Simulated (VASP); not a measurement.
# Cd3Te2 (Cmmm) in VASP: single point with PBE

Aim: the single point of Cd3Te2 with PBE.

All numbers are computed with VASP 6.6.1; they aren't measurements. Logs are shortened: lines on timing, memory, paths and dates and some standing lists are left out, and cuts for length are marked.

**1. The cell of the first run**

The structure is orthorhombic, space group Cmmm (No. 65). Conventional cell: a = 6.299 Å, b = 9.708 Å, c = 8.536 Å, α = 90.00°, β = 90.00°, γ = 90.00°. Within 3.7 Å of Cd (site symmetry mm2) lie 2 Cd at 2.84 to 2.85 Å. Cd (site symmetry mmm) has 2 Cd at 2.84 Å and 4 Te at 2.89 Å within 3.7 Å. Within 3.8 Å of Te (site symmetry 2/m) lie 2 Cd at 2.89 Å and 2 Te at 3.15 Å.

The cell was generated, and may not be a known phase.

**2. Single point, PBE**

INCAR reads:

```
SYSTEM = Cd3Te2
PREC     = Accurate       ! precision mode
ENCUT    = 500            ! plane-wave cutoff, eV
EDIFF    = 1E-6           ! SCF threshold, eV
ISMEAR   = 0              ! smearing method
SIGMA    = 0.2            ! smearing width, eV
LREAL    = .False.        ! projectors in reciprocal space
LASPH    = .True.         ! aspherical terms in the spheres
NELM     = 120            ! most SCF steps
ALGO     = Normal         ! electronic algorithm
ISIF     = 2              ! what is computed and relaxed
LWAVE    = .False.        ! write WAVECAR
LCHARG   = .True.         ! write CHGCAR
GGA      = PE             ! functional
LELF     = .True.         ! ELF
LVHAR    = .True.       
NBANDS   = 32             ! bands
GGA_COMPAT= .False.
```

KPOINTS reads:

```
Automatic mesh
0
Gamma
  4 4 3
  0 0 0
```

POSCAR reads:

```
Cd3Te2
1.0
    3.1497375900     -4.8539360165      0.0000000000
    3.1497375900      4.8539360165      0.0000000000
    0.0000000000      0.0000000000      8.5359350881
Cd Te
3 2
Direct
    0.0000000000      0.0000000000      0.8329508419
    0.0000000000      0.0000000000      0.1670491581
    0.0000000000      0.0000000000      0.5000000000
    0.0000000000      0.5000000000      0.5000000000
    0.5000000000      0.0000000000      0.5000000000
```

Potentials or basis: VASP PAW PBE potentials, release 64 (Cd, Te).

Run with:

```console
> cat potpaw_PBE.64/Cd/POTCAR potpaw_PBE.64/Te/POTCAR > POTCAR
> mpirun -np 1 vasp_std > vasp.out
```

OUTCAR:

```text
SYSTEM = Cd3Te2
   PREC = Accurate
   ENCUT = 500
   EDIFF = 1E-6
   ISMEAR = 0
   LREAL = .False.
   LASPH = .True.
   NELM = 120
   ISIF = 2
   GGA = PE

 ion  position               nearest neighbor table
   1  0.000  0.000  0.833-   3 2.84   2 2.85
   2  0.000  0.000  0.167-   3 2.84   1 2.85
   3  0.000  0.000  0.500-   1 2.84   2 2.84   4 2.89   5 2.89   4 2.89   5 2.89
   4  0.000  0.500  0.500-   3 2.89   3 2.89   5 3.15   5 3.15
   5  0.500  0.000  0.500-   3 2.89   3 2.89   4 3.15   4 3.15

  LATTYP: Found a base centered orthorhombic cell.
 ALAT       =     6.2994751800
 B/A-ratio  =     1.5410604464
 C/A-ratio  =     1.3550232113

  Lattice vectors:

 A1 = (   3.1497375900,  -4.8539360165,   0.0000000000)
 A2 = (   3.1497375900,   4.8539360165,   0.0000000000)
 A3 = (   0.0000000000,   0.0000000000,   8.5359350881)

Analysis of symmetry for initial positions (statically):
=====================================================================
 Subroutine PRICEL returns:
 Original cell was already a primitive cell.

 Routine SETGRP: Setting up the symmetry group for a
 base centered orthorhombic supercell.

 Subroutine GETGRP returns: Found  8 space group operations
 (whereof  8 operations were pure point group operations)
 out of a pool of  8 trial point group operations.

The static configuration has the point symmetry D_2h.

Analysis of symmetry for dynamics (positions and initial velocities):
=====================================================================
 Subroutine PRICEL returns:
 Original cell was already a primitive cell.

 Routine SETGRP: Setting up the symmetry group for a
 base centered orthorhombic supercell.

 Subroutine GETGRP returns: Found  8 space group operations
 (whereof  8 operations were pure point group operations)
 out of a pool of  8 trial point group operations.

The dynamic configuration has the point symmetry D_2h.

 Subroutine INISYM returns: Found  8 space group operations
 (whereof  8 operations are pure point group operations),
 and found     1 'primitive' translations

----------------------------------------------------------------------------------------

                                     Primitive cell

  volume of cell :     261.0054

  direct lattice vectors                    reciprocal lattice vectors
     3.149737590 -4.853936016  0.000000000     0.158743383 -0.103009186  0.000000000
     3.149737590  4.853936016  0.000000000     0.158743383  0.103009186  0.000000000
     0.000000000  0.000000000  8.535935088     0.000000000  0.000000000  0.117151781

  length of vectors
     5.786323681  5.786323681  8.535935088     0.189236239  0.189236239  0.117151781

  position of ions in fractional coordinates (direct lattice)
     0.000000000  0.000000000  0.832950842
     0.000000000  0.000000000  0.167049158
     0.000000000  0.000000000  0.500000000
     0.000000000  0.500000000  0.500000000
     0.500000000  0.000000000  0.500000000

  ion indices of the primitive-cell ions
   primitive index   ion index
                 1           1
                 2           2
                 3           3
                 4           4
                 5           5

----------------------------------------------------------------------------------------

 KPOINTS: Automatic mesh

Automatic generation of k-mesh.
 Grid dimensions read from file:
 generate k-points for:    4    4    3

 Generating k-lattice:

  Cartesian coordinates                     Fractional coordinates (reciprocal lattice)
     0.039685846 -0.025752297  0.000000000     0.250000000  0.000000000  0.000000000
     0.039685846  0.025752297  0.000000000     0.000000000  0.250000000  0.000000000
     0.000000000  0.000000000  0.039050594     0.000000000  0.000000000  0.333333333

  Length of vectors
     0.047309060  0.047309060  0.039050594

  Shift w.r.t. Gamma in fractional coordinates (k-lattice)
     0.000000000  0.000000000  0.000000000

 Subroutine IBZKPT returns following result:
 ===========================================

 Found     14 irreducible k-points:

 Following reciprocal coordinates:
            Coordinates               Weight
  0.000000  0.000000  0.000000      1.000000
  0.250000  0.000000  0.000000      4.000000
  0.500000  0.000000  0.000000      2.000000
  0.250000  0.250000  0.000000      2.000000
  0.500000  0.250000  0.000000      4.000000
 -0.250000  0.250000  0.000000      2.000000
  0.500000  0.500000  0.000000      1.000000
  0.000000  0.000000  0.333333      2.000000
  0.250000  0.000000  0.333333      8.000000
  0.500000  0.000000  0.333333      4.000000
  0.250000  0.250000  0.333333      4.000000
  0.500000  0.250000  0.333333      8.000000
 -0.250000  0.250000  0.333333      4.000000
  0.500000  0.500000  0.333333      2.000000
   k-points           NKPTS =     14   k-points in BZ     NKDIM =     14   number of bands    NBANDS=     32
   number of dos      NEDOS =    301   number of ions     NIONS =      5
   total plane-waves  NPLWV = 112896
   dimension x,y,z NGX =    42 NGY =   42 NGZ =   64
   dimension x,y,z NGXF=    84 NGYF=   84 NGZF=  128
   ions per type =               3   2
   NGX,Y,Z   is equivalent  to a cutoff of  12.07, 12.07, 12.46 a.u.
   NGXF,Y,Z  is equivalent  to a cutoff of  24.13, 24.13, 24.93 a.u.
 SYSTEM =  Cd3Te2
   PREC   = accura    normal or accurate (medium, high low for compatibility)
   ISTART =      0    job   : 0-new  1-cont  2-samecut
   ICHARG =      2    charge: 1-file 2-atom 10-const
   ISPIN  =      1    spin polarized calculation?
   LNONCOLLINEAR =      F non collinear calculations
   LSORBIT =      F    spin-orbit coupling
   LASPH  =      T    aspherical Exc in radial PAW
   ENCUT  =  500.0 eV  36.75 Ry    6.06 a.u.  10.55 10.55 15.56*2*pi/ulx,y,z
   NELM   =    120;   NELMIN=  2; NELMDL= -5     # of ELM steps
   EDIFF  = 0.1E-05   stopping-criterion for ELM
   LREAL  =      F    real-space projection
   EDIFFG = 0.1E-04   stopping-criterion for IOM
   NSW    =      0    number of steps for IOM
   IBRION =     -1    ionic relax: 0-MD 1-quasi-New 2-CG
   NFREE  =      0    steps in history (QN), initial steepest desc. (CG)
   ISIF   =      2    stress and relaxation
   ISYM   =      2    0-nonsym 1-usesym 2-fastsym
   POTIM  = 0.5000    time-step for ionic-motion
   TEBEG  =    0.0;   TEEND  =   0.0 temperature during run
   PSTRESS=    0.0 pullay stress
   NELECT =      48.0000    total number of electrons
   NUPDOWN=      -1.0000    fix difference up-down
   EMIN   =  10.00;   EMAX   =-10.00  energy-range for DOS
   EFERMI =   0.00;   METHOD = LEGACY
   ISMEAR =     0;   SIGMA  =   0.20  broadening in eV -4-tet -1-fermi 0-gaus
   EFERMI_NEDOS =   21; number of points for ismear=-14 and -15
   IALGO  =     38    algorithm
   IMIX   =      4    mixing-type and parameters
     AMIX     =   0.40;   BMIX     =  1.00
     AMIX_MAG =   1.60;   BMIX_MAG =  1.00
  volume/ion in A,a.u.               =      52.20       352.27
  Fermi-wavevector in a.u.,A,eV,Ry     =   0.930977  1.759291 11.792405  0.866717
  Thomas-Fermi vector in A             =   2.057421
   LORBIT       =      0    0 simple, 1 ext, 2 COOP (PROOUT), +10 PAW based schemes
   GGA     = PE    functional components
   LHFCALC =     F    Hartree Fock is set to
   AEXX    =    0.0000 exact exchange contribution
   IVDW    =     0    specifies the selected vdW correction
   LEPSILON=     F    determine dielectric tensor
   LRPA    =     F    only Hartree local field effects (RPA)
 non-spin polarized calculation
 Gauss-broadening in eV      SIGMA  =   0.20
  energy-cutoff  :      500.00
  volume of cell :      261.01
 maximum number of plane-waves:      6646
   NGX = 21   NGY = 21   NGZ = 31

 number of electron      48.0000003 magnetization

 Free energy of the ion-electron system (eV)
  ---------------------------------------------------
  ext. energy  EPLUGINS =         0.00000000
  ---------------------------------------------------
  free energy    TOTEN  =        -7.31953607 eV

  energy without entropy =       -7.25104640  energy(sigma->0) =       -7.28529124

 E-fermi :  -0.0358     XC(G=0):  -6.5278

 val. band max:       -0.0578148851   @ k =   0.5000   0.0000   0.0000
 cond. band min:      -0.0237858521   @ k =   0.2500   0.0000   0.0000
 fundamental gap:      0.0340290331
 Fermi energy:        -0.0357588594

 k-point     1 :       0.0000    0.0000    0.0000
  band No.  band energies     occupation
      1     -11.6869      2.00000
      2     -10.0102      2.00000
      3      -9.3589      2.00000
      4      -8.8315      2.00000
      5      -8.7712      2.00000
      6      -8.6184      2.00000
[... 24 lines left out ...]
     31       4.2038      0.00000
     32       4.5641      0.00000

 k-point     2 :       0.2500    0.0000    0.0000
  band No.  band energies     occupation
      1     -11.4430      2.00000
      2     -10.1762      2.00000
      3      -9.3630      2.00000
      4      -8.8385      2.00000
      5      -8.7739      2.00000
      6      -8.6738      2.00000
[... 24 lines left out ...]
     31       4.3761      0.00000
     32       5.1143      0.00000

 k-point     3 :       0.5000    0.0000    0.0000
  band No.  band energies     occupation
      1     -10.9655      2.00000
      2     -10.5906      2.00000
      3      -9.3716      2.00000
      4      -8.8945      2.00000
      5      -8.8459      2.00000
      6      -8.7761      2.00000
[... 24 lines left out ...]
     31       4.6672      0.00000
     32       4.8548      0.00000

 k-point     4 :       0.2500    0.2500    0.0000
  band No.  band energies     occupation
      1     -10.8908      2.00000
      2     -10.7071      2.00000
      3      -9.3615      2.00000
      4      -8.8449      2.00000
      5      -8.7772      2.00000
      6      -8.6908      2.00000
[... 24 lines left out ...]
     31       4.6560      0.00000
     32       5.4825      0.00000

 k-point     5 :       0.5000    0.2500    0.0000
  band No.  band energies     occupation
      1     -11.2167      2.00000
      2     -10.0338      2.00000
      3      -9.3720      2.00000
      4      -8.9072      2.00000
      5      -8.8524      2.00000
      6      -8.7788      2.00000
[... 234 lines left out ...]
     31       4.1023      0.00000
     32       6.3173      0.00000

 k-point    12 :       0.5000    0.2500    0.3333
  band No.  band energies     occupation
      1     -11.2164      2.00000
      2     -10.0333      2.00000
      3      -9.2227      2.00000
      4      -8.9038      2.00000
      5      -8.9017      2.00000
      6      -8.8424      2.00000
[... 24 lines left out ...]
     31       4.0365      0.00000
     32       4.8181      0.00000

 k-point    13 :      -0.2500    0.2500    0.3333
  band No.  band energies     occupation
      1     -11.5232      2.00000
      2      -9.8021      2.00000
      3      -9.2150      2.00000
      4      -8.8975      2.00000
      5      -8.8400      2.00000
      6      -8.7401      2.00000
[... 24 lines left out ...]
     31       4.3586      0.00000
     32       4.8346      0.00000

 k-point    14 :       0.5000    0.5000    0.3333
  band No.  band energies     occupation
      1     -11.3268      2.00000
      2      -9.3642      2.00000
      3      -9.2679      2.00000
      4      -8.9481      2.00000
      5      -8.9099      2.00000
      6      -8.8698      2.00000
[... 24 lines left out ...]
     31       4.3057      0.00000
     32       4.3068      0.00000

------------------------ aborting loop because EDIFF is reached ----------------------------------------

  FORCE on cell =-STRESS in cart. coord.  units (eV):
  Direction    XX          YY          ZZ          XY          YZ          ZX
  --------------------------------------------------------------------------------------
  -------------------------------------------------------------------------------------
  Total        1.0158441      1.2220766      0.1362498     -0.0000000      0.0000000      0.0000000
  in kB        6.2357421      7.5016964      0.8363671     -0.0000000      0.0000000      0.0000000
  external PRESSURE =       4.8579352 kB  Pullay stress =       0.0000000 kB

 VOLUME and BASIS-vectors are now :
 -----------------------------------------------------------------------------
  energy-cutoff  :      500.00
  volume of cell :      261.01
      direct lattice vectors                 reciprocal lattice vectors
     3.149737590 -4.853936016  0.000000000     0.158743383 -0.103009186  0.000000000
     3.149737590  4.853936016  0.000000000     0.158743383  0.103009186  0.000000000
     0.000000000  0.000000000  8.535935088     0.000000000  0.000000000  0.117151781

 POSITION                                       TOTAL-FORCE (eV/Angst)
 -----------------------------------------------------------------------------------
      0.00000      0.00000      7.11001         0.000000     -0.000000     -0.007471
      0.00000      0.00000      1.42592         0.000000     -0.000000      0.007471
      0.00000      0.00000      4.26797        -0.000000      0.000000     -0.000000
      1.57487      2.42697      4.26797         0.000000     -0.000000     -0.000000
      1.57487     -2.42697      4.26797         0.000000     -0.000000     -0.000000
 -----------------------------------------------------------------------------------
    total drift:                               -0.000000     -0.000000      0.000000

  FREE ENERGIE OF THE ION-ELECTRON SYSTEM (eV)
  ---------------------------------------------------
  free  energy   TOTEN  =        -7.3195360714 eV

  energy  without entropy=       -7.2510463995  energy(sigma->0) =       -7.28529124
```

It took 3 min on 1 thread of Intel Xeon 8481C, shared host; peak memory 0.37 GiB.

What came out:

```yaml
Free_energy: -7.3195 eV
Pressure: 0.5 GPa
Largest_force: 0.007 eV/Å
Band_gap_on_the_k_mesh: zero (bands 24 and 25 overlap by 0.67 eV)
```

Forces in eV/Å, atoms in the order of the input:
```
Cd   0.000  0.000 -0.007
Cd   0.000  0.000  0.007
Cd   0.000  0.000  0.000
Te   0.000  0.000  0.000
Te   0.000  0.000  0.000
```

Levels at points of the mesh, in eV from the Fermi level:
| k point | band 20 | band 21 | band 22 | band 23 | band 24 | band 25 | band 26 | band 27 | band 28 | band 29 |
| --- | --- | --- | --- | --- | --- | --- | --- | --- | --- | --- |
| (0.00, 0.00, 0.00) | -3.23 | -2.20 | -1.93 | -1.43 | -0.05 | 0.08 | 3.05 | 3.18 | 3.41 | 3.80 |
| (0.50, 0.00, 0.00) | -2.56 | -2.48 | -1.28 | -0.84 | -0.70 | -0.02 | 1.40 | 2.04 | 2.89 | 3.70 |
| (0.50, 0.50, 0.00) | -2.58 | -1.90 | -1.85 | -0.24 | 0.30 | 1.39 | 2.11 | 2.79 | 3.67 | 4.17 |

Caveat: semilocal functionals underestimate gaps, and a narrow one can read as zero; spin-orbit coupling is left out, which moves the levels of the heavy elements.

The gap in the log of VASP goes by the Fermi energy; the results here count the filled bands.